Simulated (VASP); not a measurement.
A run of VASP 6.6.1 is set up as follows.

File INCAR:

```
SYSTEM = CuI
PREC = Accurate
ENCUT = 600
EDIFF = 1E-6
ISMEAR = 0
SIGMA = 0.01
LREAL = .FALSE.
LASPH = .TRUE.
NELM = 120
ALGO = Normal
ISIF = 2
LWAVE = .FALSE.
LCHARG = .FALSE.
GGA = PE
NBANDS = 16
GGA_COMPAT = .FALSE.
```

File KPOINTS:

```
regular mesh
0
G
  4 4 4
  0 0 0
```

The input POSCAR:

```
CuI
1.0
    0.0000000000      3.0120429050      3.0120429050
    3.0120429050      0.0000000000      3.0120429050
    3.0120429050      3.0120429050      0.0000000000
Cu I
1 1
Direct
    0.2500000000      0.2500000000      0.2500000000
    0.0000000000      0.0000000000      0.0000000000
```

Potentials or basis: VASP PAW PBE potentials, release 64 (Cu, I).

The run is started by

```sh
$ cat potpaw_PBE.64/Cu/POTCAR potpaw_PBE.64/I/POTCAR > POTCAR
$ mpirun -np 1 vasp_std > vasp.out
```

Question: What does it give for the band gap on the k mesh?

Answer: 1.19 eV.

Question: What does it give for the pressure?

Answer: 1.4 GPa.

Caveat: the k points lie up to 0.45 Å⁻¹ apart; spin-orbit coupling is left out, which moves the levels of the heavy elements. A hybrid or GW would open this gap; PBE tends to underestimate it.

The PBE single point behind this (2 atoms in its input) took 13 s of wall time on one MPI rank of Intel Xeon 8259CL. The host was shared, so the time is rough.
